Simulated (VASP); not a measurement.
Wanted: the native input for a VASP 6.6.1 run.

```
Task                    : single point
Functional              : PBE
Potentials or basis     : VASP PAW PBE potentials, release 64 (Cu)
Cutoff                  : 520 eV
k mesh                  : 11 × 11 × 11
Occupations             : fermi-dirac, width 0.05 eV
Spin                    : no spin polarisation
Hubbard terms           : Cu d U = 4.0 eV
Dipole correction       : no
k mesh for the DOS      : 17 × 17 × 17
Occupations for the DOS : tetrahedron
Further INCAR settings  : ALGO = Fast; EDIFF = 1e-06
```

The system is Cu.

```
CELL_PARAMETERS angstrom
1.21846 -3.97638 0.00000
1.21846 3.97638 0.00000
0.00000 0.00000 2.47550
ATOMIC_POSITIONS crystal
Cu 0.86613 0.13387 0.75000
Cu 0.13387 0.86613 0.25000
```

One way to write it, as run:

POSCAR

```
Cu
1.0
    1.2184636900     -3.9763780104      0.0000000000
    1.2184636900      3.9763780104      0.0000000000
    0.0000000000      0.0000000000      2.4754955235
Cu
2
Direct
    0.8661333500      0.1338666500      0.7500000000
    0.1338666500      0.8661333500      0.2500000000
```

INCAR.step1

```
SYSTEM = Cu
ALGO = Fast
EDIFF = 1E-6
ENCUT = 520
GGA = PE
ISIF = 2
ISMEAR = -1
LASPH = .TRUE.
LCHARG = .TRUE.
LDAU = .TRUE.
LDAUJ = 0
LDAUL = 2
LDAUPRINT = 1
LDAUTYPE = 2
LDAUU = 4
LMAXMIX = 4
LREAL = .FALSE.
LWAVE = .FALSE.
NBANDS = 18
NELM = 150
PREC = Accurate
SIGMA = 0.05
```

KPOINTS.step1

```
k-points
0
G
  11 11 11
  0 0 0
```

INCAR.step2

```
SYSTEM = Cu
ALGO = Fast
EDIFF = 1E-6
ENCUT = 520
GGA = PE
ICHARG = 11
ISIF = 2
ISMEAR = -5
LASPH = .TRUE.
LCHARG = .FALSE.
LDAU = .TRUE.
LDAUJ = 0
LDAUL = 2
LDAUPRINT = 1
LDAUTYPE = 2
LDAUU = 4
LMAXMIX = 4
LORBIT = 11
LREAL = .FALSE.
LWAVE = .FALSE.
NEDOS = 2001
NELM = 150
PREC = Accurate
SIGMA = 0.05
```

KPOINTS.step2

```
k-points
0
G
  17 17 17
  0 0 0
```

Potentials or basis: VASP PAW PBE potentials, release 64 (Cu).

Run with:

```console
$ cat potpaw_PBE.64/Cu/POTCAR > POTCAR
$ cp INCAR.step1 INCAR
$ cp KPOINTS.step1 KPOINTS
$ mpirun -np 1 vasp_std > vasp.out
$ cp INCAR.step2 INCAR
$ cp KPOINTS.step2 KPOINTS
$ mpirun -np 1 vasp_std > vasp.out
```

Results of the run:

```
Valence electrons inside the program's atomic spheres : Cu 10.12
```

Caveat: U without spin polarisation on a metal has little footing; the U is typed as a test and isn't derived for this compound.

Wall time 84 s on 1 thread of Intel(R) Xeon(R) 6975P-C (Granite Rapids), on a shared host, peak memory 0.34 GiB.
